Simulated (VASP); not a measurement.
A run of VASP 6.6.1 is set up as follows.

File INCAR:

```
PREC = Accurate
ENCUT = 500
EDIFF = 1E-7
ISMEAR = 0
SIGMA = 0.02
LREAL = False
LASPH = True
NELM = 120
ALGO = Normal
ISIF = 3
LWAVE = False
LCHARG = False
IBRION = 2
NSW = 100
EDIFFG = -0.002
GGA_COMPAT = False
NELMIN = 4
```

The input KPOINTS:

```
regular mesh
0
Gamma
  10 10 10
```

POSCAR

```
CdTe
1.0
    0.0000000000      3.2821135600      3.2821135600
    3.2821135600      0.0000000000      3.2821135600
    3.2821135600      3.2821135600      0.0000000000
Cd Te
1 1
Direct
    0.0000000000      0.0000000000      0.0000000000
    0.2500000000      0.2500000000      0.2500000000
```

Potentials or basis: VASP PAW LDA potentials, release 64 (Cd, Te).

Launch:

```sh
$ cat potpaw_LDA.64/Cd/POTCAR potpaw_LDA.64/Te/POTCAR > POTCAR
$ mpirun -np 1 vasp_std > vasp.out
```

Estimate the relaxed cell.

a = 4.540 Å, b = 4.540 Å, c = 4.540 Å, α = 60.00°, β = 60.00°, γ = 60.00°.

What does it give for the relaxed volume?

33.09 Å³/atom.

Predict the band gap on the k mesh.

0.64 eV.

Step by step:
| step | energy change (eV) | largest force (eV/Å) | pressure (GPa) | volume (Å³) |
| --- | --- | --- | --- | --- |
| 1 | 0.0000 | 0.0000 | -2.60 | 70.71 |
| 2 | -0.0359 | 0.0000 | 0.87 | 64.99 |
| 3 | -0.0391 | 0.0000 | 0.00 | 66.18 |

Caveat: semilocal functionals underestimate gaps, and a narrow one can read as zero; spin-orbit coupling is left out, which moves the levels of the heavy elements.

Cost: the LDA cell relaxation behind this (2 atoms in its input) took 1.8 min of wall time on one MPI rank of Intel Xeon 8481C. The host was shared, so the time is rough.
